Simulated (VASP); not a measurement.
# ZrSeS in VASP: single point with PBE+D3(BJ)

Aim: the single point of ZrSeS with PBE+D3(BJ).

All numbers are computed with VASP 6.6.1; they aren't measurements. Logs are shortened: lines on timing, memory, paths and dates and some standing lists are left out, and cuts for length are marked.

### 1 The cell of the first run

The cell holds a slab with vacuum, 3 atoms: a = 3.603 Å, b = 3.603 Å, c = 21.263 Å, α = 90.00°, β = 90.00°, γ = 120.00°.

### 2 Single point, PBE+D3(BJ)

The input, INCAR:

```
PREC = Accurate
ENCUT = 400
EDIFF = 1E-6
ISMEAR = 0
SIGMA = 0.05
LREAL = F
LASPH = T
NELM = 120
ALGO = Normal
ISIF = 2
LWAVE = F
LCHARG = T
LDIPOL = T
IDIPOL = 3
DIPOL = 0.5 0.5 0.502
GGA = PE
IVDW = 12
LELF = T
LVHAR = T
LVACPOTAV = T
NBANDS = 19
GGA_COMPAT = F
NELMDL = -8
```

The input, KPOINTS:

```
Automatic mesh
0
Gamma
  33 33 1
```

The input, POSCAR:

```
ZrSeS
1.0
    3.6028658311      0.0000000000      0.0000000000
   -1.8014329155      3.1201733361      0.0000000000
    0.0000000000      0.0000000000     21.2625371764
Zr S Se
1 1 1
Direct
    0.0000000000      0.0000000000      0.5058488465
    0.3333333333      0.6666666667      0.5767203168
    0.3333333333      0.6666666667      0.4232796832
```

Potentials or basis: VASP PAW PBE potentials, release 64 (Zr_sv, S, Se).

The run is started by

```
$ cat potpaw_PBE.64/Zr_sv/POTCAR potpaw_PBE.64/S/POTCAR potpaw_PBE.64/Se/POTCAR > POTCAR
$ mpirun -np 1 vasp_std > vasp.out
```

OUTCAR:

```text
PREC = Accurate
   ENCUT = 400
   EDIFF = 1E-6
   ISMEAR = 0
   LREAL = F
   LASPH = T
   NELM = 120
   ISIF = 2
   GGA = PE
   IVDW = 12
   NELMDL = -8
 IVDW          = 12

 ion  position               nearest neighbor table
   1  0.000  0.000  0.506-   2 2.57   2 2.57   2 2.57   3 2.72   3 2.72   3 2.72
   2  0.333  0.667  0.577-   1 2.57   1 2.57   1 2.57
   3  0.333  0.667  0.423-   1 2.72   1 2.72   1 2.72

  LATTYP: Found a hexagonal cell.
 ALAT       =     3.6028658311
 C/A-ratio  =     5.9015623043

  Lattice vectors:

 A1 = (   3.6028658311,   0.0000000000,   0.0000000000)
 A2 = (  -1.8014329155,   3.1201733361,   0.0000000000)
 A3 = (   0.0000000000,   0.0000000000,  21.2625371764)

Analysis of symmetry for initial positions (statically):
=====================================================================
 Subroutine PRICEL returns:
 Original cell was already a primitive cell.

 Routine SETGRP: Setting up the symmetry group for a
 hexagonal supercell.

 Subroutine GETGRP returns: Found  6 space group operations
 (whereof  6 operations were pure point group operations)
 out of a pool of 24 trial point group operations.

The static configuration has the point symmetry C_3v.

Analysis of symmetry for dynamics (positions and initial velocities):
=====================================================================
 Subroutine PRICEL returns:
 Original cell was already a primitive cell.

 Routine SETGRP: Setting up the symmetry group for a
 hexagonal supercell.

 Subroutine GETGRP returns: Found  6 space group operations
 (whereof  6 operations were pure point group operations)
 out of a pool of 24 trial point group operations.

The dynamic configuration has the point symmetry C_3v.

 Subroutine INISYM returns: Found  6 space group operations
 (whereof  6 operations are pure point group operations),
 and found     1 'primitive' translations

----------------------------------------------------------------------------------------

                                     Primitive cell

  volume of cell :     239.0242

  direct lattice vectors                    reciprocal lattice vectors
     3.602865831  0.000000000  0.000000000     0.277556825  0.160247507  0.000000000
    -1.801432915  3.120173336  0.000000000     0.000000000  0.320495015  0.000000000
     0.000000000  0.000000000 21.262537176     0.000000000  0.000000000  0.047031076

  length of vectors
     3.602865831  3.602865831 21.262537176     0.320495015  0.320495015  0.047031076

  position of ions in fractional coordinates (direct lattice)
     0.000000000  0.000000000  0.505848847
     0.333333333  0.666666667  0.576720317
     0.333333333  0.666666667  0.423279683

  ion indices of the primitive-cell ions
   primitive index   ion index
                 1           1
                 2           2
                 3           3

----------------------------------------------------------------------------------------

 KPOINTS: Automatic mesh

Automatic generation of k-mesh.
 Grid dimensions read from file:
 generate k-points for:   33   33    1

 Generating k-lattice:

  Cartesian coordinates                     Fractional coordinates (reciprocal lattice)
     0.008410813  0.004855985  0.000000000     0.030303030  0.000000000  0.000000000
     0.000000000  0.009711970  0.000000000     0.000000000  0.030303030  0.000000000
     0.000000000  0.000000000  0.047031076     0.000000000  0.000000000  1.000000000

  Length of vectors
     0.009711970  0.009711970  0.047031076

  Shift w.r.t. Gamma in fractional coordinates (k-lattice)
     0.000000000  0.000000000  0.000000000

 Subroutine IBZKPT returns following result:
 ===========================================

 Found    108 irreducible k-points:

 Following reciprocal coordinates:
            Coordinates               Weight
  0.000000  0.000000  0.000000      1.000000
  0.030303  0.000000  0.000000      6.000000
  0.060606  0.000000  0.000000      6.000000
  0.090909  0.000000  0.000000      6.000000
  0.121212  0.000000  0.000000      6.000000
  0.151515 -0.000000  0.000000      6.000000
[... 16 lines left out ...]
  0.181818  0.030303  0.000000     12.000000
  0.212121  0.030303  0.000000     12.000000
 [... further k-points ...]
   k-points           NKPTS =    108   k-points in BZ     NKDIM =    108   number of bands    NBANDS=     19
   number of dos      NEDOS =    301   number of ions     NIONS =      3
   total plane-waves  NPLWV =  80640
   dimension x,y,z NGX =    24 NGY =   24 NGZ =  140
   dimension x,y,z NGXF=    48 NGYF=   48 NGZF=  280
   ions per type =               1   1   1
   NGX,Y,Z   is equivalent  to a cutoff of  11.07, 11.07, 10.95 a.u.
   NGXF,Y,Z  is equivalent  to a cutoff of  22.15, 22.15, 21.89 a.u.
 SYSTEM =  unknown system
   PREC   = accura    normal or accurate (medium, high low for compatibility)
   ISTART =      0    job   : 0-new  1-cont  2-samecut
   ICHARG =      2    charge: 1-file 2-atom 10-const
   ISPIN  =      1    spin polarized calculation?
   LNONCOLLINEAR =      F non collinear calculations
   LSORBIT =      F    spin-orbit coupling
   LASPH  =      T    aspherical Exc in radial PAW
   ENCUT  =  400.0 eV  29.40 Ry    5.42 a.u.   5.88  5.88 34.67*2*pi/ulx,y,z
   NELM   =    120;   NELMIN=  2; NELMDL= -8     # of ELM steps
   EDIFF  = 0.1E-05   stopping-criterion for ELM
   LREAL  =      F    real-space projection
   EDIFFG = 0.1E-04   stopping-criterion for IOM
   NSW    =      0    number of steps for IOM
   IBRION =     -1    ionic relax: 0-MD 1-quasi-New 2-CG
   NFREE  =      0    steps in history (QN), initial steepest desc. (CG)
   ISIF   =      2    stress and relaxation
   ISYM   =      2    0-nonsym 1-usesym 2-fastsym
   POTIM  = 0.5000    time-step for ionic-motion
   TEBEG  =    0.0;   TEEND  =   0.0 temperature during run
   PSTRESS=    0.0 pullay stress
   NELECT =      24.0000    total number of electrons
   NUPDOWN=      -1.0000    fix difference up-down
   EMIN   =  10.00;   EMAX   =-10.00  energy-range for DOS
   EFERMI =   0.00;   METHOD = LEGACY
   ISMEAR =     0;   SIGMA  =   0.05  broadening in eV -4-tet -1-fermi 0-gaus
   EFERMI_NEDOS =   21; number of points for ismear=-14 and -15
   IALGO  =     38    algorithm
   IMIX   =      4    mixing-type and parameters
     AMIX     =   0.40;   BMIX     =  1.00
     AMIX_MAG =   1.60;   BMIX_MAG =  1.00
  volume/ion in A,a.u.               =      79.67       537.67
  Fermi-wavevector in a.u.,A,eV,Ry     =   0.760906  1.437905  7.877483  0.578979
  Thomas-Fermi vector in A             =   1.860028
   LORBIT       =      0    0 simple, 1 ext, 2 COOP (PROOUT), +10 PAW based schemes
   GGA     = PE    functional components
   LHFCALC =     F    Hartree Fock is set to
   AEXX    =    0.0000 exact exchange contribution
   IVDW    =    12    specifies the selected vdW correction
   LEPSILON=     F    determine dielectric tensor
   LRPA    =     F    only Hartree local field effects (RPA)
 non-spin polarized calculation
 Gauss-broadening in eV      SIGMA  =   0.05
  energy-cutoff  :      400.00
  volume of cell :      239.02
 maximum number of plane-waves:      4372
 NGX is ok and might be reduce to    24
   NGX = 11   NGY = 11   NGZ = 69

 dipolmoment           0.000000      0.000000      0.001340 electrons x Angstroem

 number of electron      24.0000001 magnetization

 dipolmoment           0.000000      0.000000     -0.005429 electrons x Angstroem

 Free energy of the ion-electron system (eV)
  ---------------------------------------------------
  ext. energy  EPLUGINS =         0.00000000
  ---------------------------------------------------
  free energy    TOTEN  =       -20.02439856 eV

  energy without entropy =      -20.02439856  energy(sigma->0) =      -20.02439856

 E-fermi :  -3.0274     XC(G=0):  -3.3437

 val. band max:       -3.3339417654   @ k =   0.1212   0.1212   0.0000
 cond. band min:      -2.4533185510   @ k =   0.3939   0.0000   0.0000
 fundamental gap:      0.8806232143
 Fermi energy:        -3.0273517216

 k-point     1 :       0.0000    0.0000    0.0000
  band No.  band energies     occupation
      1     -51.8984      2.00000
      2     -29.9162      2.00000
      3     -29.8449      2.00000
      4     -29.8449      2.00000
      5     -15.7558      2.00000
      6     -14.7036      2.00000
[... 11 lines left out ...]
     18       1.4202      0.00000
     19       2.8317      0.00000

 k-point     2 :       0.0303    0.0000    0.0000
  band No.  band energies     occupation
      1     -51.8982      2.00000
      2     -29.9156      2.00000
      3     -29.8476      2.00000
      4     -29.8454      2.00000
      5     -15.7471      2.00000
      6     -14.7013      2.00000
[... 11 lines left out ...]
     18       1.4794      0.00000
     19       2.8503      0.00000

 k-point     3 :       0.0606    0.0000    0.0000
  band No.  band energies     occupation
      1     -51.8976      2.00000
      2     -29.9138      2.00000
      3     -29.8557      2.00000
      4     -29.8472      2.00000
      5     -15.7211      2.00000
      6     -14.6943      2.00000
[... 11 lines left out ...]
     18       1.6450      0.00000
     19       2.9050      0.00000

 k-point     4 :       0.0909    0.0000    0.0000
  band No.  band energies     occupation
      1     -51.8965      2.00000
      2     -29.9110      2.00000
      3     -29.8688      2.00000
      4     -29.8501      2.00000
      5     -15.6787      2.00000
      6     -14.6827      2.00000
[... 407 lines left out ...]
     18       2.6913      0.00000
     19       3.3274      0.00000

 k-point    23 :       0.1818    0.0303    0.0000
  band No.  band energies     occupation
      1     -51.8903      2.00000
      2     -29.9474      2.00000
      3     -29.8926      2.00000
      4     -29.8678      2.00000
      5     -15.4169      2.00000
      6     -14.6099      2.00000
[... 11 lines left out ...]
     18       2.9740      0.00000
     19       3.4899      0.00000

 k-point    24 :       0.2121    0.0303    0.0000
  band No.  band energies     occupation
      1     -51.8882      2.00000
      2     -29.9744      2.00000
      3     -29.8864      2.00000
      4     -29.8739      2.00000
      5     -15.3226      2.00000
      6     -14.5827      2.00000
[... 11 lines left out ...]
     18       3.2165      0.00000
     19       3.6704      0.00000

 [... further k-points ...]

------------------------ aborting loop because EDIFF is reached ----------------------------------------

 Edisp (eV)   -0.80206

 E8    (eV) :    -0.3734

  FORCE on cell =-STRESS in cart. coord.  units (eV):
  Direction    XX          YY          ZZ          XY          YZ          ZX
  --------------------------------------------------------------------------------------
  -------------------------------------------------------------------------------------
  Total      -0.01244    -0.01244     0.00136    -0.00000     0.00000    -0.00000
  in kB      -0.08341    -0.08341     0.00913    -0.00000     0.00000    -0.00000
  external pressure =       -0.05 kB  Pullay stress =        0.00 kB

 VOLUME and BASIS-vectors are now :
 -----------------------------------------------------------------------------
  energy-cutoff  :      400.00
  volume of cell :      239.02
      direct lattice vectors                 reciprocal lattice vectors
     3.602865831  0.000000000  0.000000000     0.277556825  0.160247507  0.000000000
    -1.801432915  3.120173336  0.000000000     0.000000000  0.320495015  0.000000000
     0.000000000  0.000000000 21.262537176     0.000000000  0.000000000  0.047031076

 POSITION                                       TOTAL-FORCE (eV/Angst)
 -----------------------------------------------------------------------------------
      0.00000      0.00000     10.75563         0.000000      0.000000      0.002679
     -0.00000      2.08012     12.26254        -0.000000      0.000000      0.013427
     -0.00000      2.08012      9.00000         0.000000     -0.000000     -0.016106
 -----------------------------------------------------------------------------------
    total drift:                               -0.000000     -0.000000     -0.000002

  FREE ENERGIE OF THE ION-ELECTRON SYSTEM (eV)
  ---------------------------------------------------
  free  energy   TOTEN  =       -20.8264535968 eV

  energy  without entropy=      -20.8264535968  energy(sigma->0) =      -20.82645360

 vacuum level on the upper side and lower side of the slab         3.134         3.222
```

Run time: 9 min. Hardware: 1 thread of Oxide Virtual Turin-like, shared host; peak memory 0.51 GiB.

What came out:

* Free energy: -20.8265 eV
* Largest force: 0.016 eV/Å
* Band gap on the k mesh: 0.88 eV (least direct gap 1.16 eV)
* Dispersion energy per atom: -0.267 eV

Forces in eV/Å, atoms in the order of the input:
```
Zr   0.000  0.000  0.003
S    0.000  0.000  0.013
Se   0.000  0.000 -0.016
```
